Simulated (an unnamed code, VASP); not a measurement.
**TaO3 in VASP and in the unnamed code**

```
CELL_PARAMETERS angstrom
3.02835 0.00000 0.00000
-1.51418 2.62263 0.00000
0.00000 0.00000 19.25258
ATOMIC_POSITIONS crystal
Ta 0.00000 0.00000 0.26627
O 0.33333 0.66667 0.32477
O 0.66667 0.33333 0.20776
O 0.55556 0.44444 0.38242
```

Alike in both runs: task single point; functional PBE; dispersion D3(BJ); k mesh 9 × 9 × 1; occupations gaussian, width 0.1 eV; collinear spin.

|  | VASP | unnamed code |
| --- | --- | --- |
| version | VASP 6.6.1 | unnamed code |
| potentials or method | VASP PAW PBE potentials, release 64 (Ta_pv, O) | scalar-relativistic, plane waves, PAW |
| plane-wave cutoff (eV) | 520 | 420 |
| valence electrons in the cell | 29 | 31 |

VASP gave:

- gap on the k mesh at the Fermi level (eV): none
- rms of the force components (eV/Å): 1.032
- net moment per atom (μB): 0.17
- size of the moment on the site where the two differ most (μB): 0.27

Question: What did the unnamed code give for the same quantities?

Answer: gap on the k mesh at the Fermi level (eV): none; rms of the force components (eV/Å): 1.048; net moment per atom (μB): 0.17; size of the moment on the site where the two differ most (μB): 0.15.

Site moments also hang on the region over which each program counts them. Atom by atom the forces differ by 0.031 eV/Å (rms over components). A gap of «none» marks a metal or a gap that the smearing closes. VASP's potentials hold 29 valence electrons a cell and the unnamed code's 31, so a difference there can come from the potentials and not from the codes.

Spin-orbit coupling is off throughout.

Time and hardware:

|  | VASP | unnamed code |
| --- | --- | --- |
| wall time | not given | 29 s |
| run on | 1 core | 1 thread |
| processor | virtual AMD Turin | Arm Neoverse V1 |
| launch command | `mpirun -np 1 vasp_std > vasp.out` | `dft run input.yaml --threads 1 --pin off --max-ram 3072MiB --backend cpu --events-out ev --progress --plain --runs-dir out` |

Each run was timed once on a host shared with other jobs, which can slow it. A time includes anything else that the run computed. The unnamed code was a development build.
